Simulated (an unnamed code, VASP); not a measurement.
# Two plane-wave programs on Zr

```
CELL_PARAMETERS angstrom
3.23200 0.00000 0.00000
-1.61600 2.79899 0.00000
0.00000 0.00000 5.14700
ATOMIC_POSITIONS crystal
Zr 0.12627 0.51509 0.19171
Zr 0.66667 0.33333 0.75000
```

Alike in both runs: task single point; functional PBEsol; k mesh 18 × 18 × 10; occupations gaussian, width 0.15 eV; no spin polarisation.

|  | VASP | unnamed code |
| --- | --- | --- |
| version | VASP 6.6.1 | unnamed code |
| potentials or method | VASP PAW PBE potentials, release 64 (Zr_sv) | scalar-relativistic, plane waves, PAW |
| plane-wave cutoff (eV) | 500 | 420 |
| valence electrons in the cell | 24 | 24 |

```csv
,VASP,unnamed code,unnamed code less VASP
gap on the k mesh at the Fermi level (eV),none,none,-
pressure (GPa),-2.3,-2.4,-0.13
"traceless stress, the component that is largest in VASP (GPa)",-3.77,-3.71,+0.060
rms of the force components (eV/Å),0.955,0.940,-0.0146
```

VASP's potentials were made for PBE, not for PBEsol. Atom by atom the forces differ by 0.015 eV/Å (rms over components). A gap of «none» marks a metal or a gap that the smearing closes. With one functional, cell and mesh, what is left measures potentials, basis and numerics.

Run times:

|  | VASP | unnamed code |
| --- | --- | --- |
| wall time | not given | 60 s |
| run on | 1 core | 1 thread |
| processor | Intel Xeon Platinum 8259CL (Skylake/Cascade Lake) | Arm Neoverse V1 |
| launch command | `mpirun -np 1 vasp_std > vasp.out` | `dft run input.yaml --threads 1 --pin off --max-ram 2560MiB --backend cpu --events-out ev --progress --plain --runs-dir out` |

Each time is that of a single run on a host shared with other jobs, which can slow it. A time includes anything else that the run computed. The unnamed code was a development build. These times show the scale of the cost.
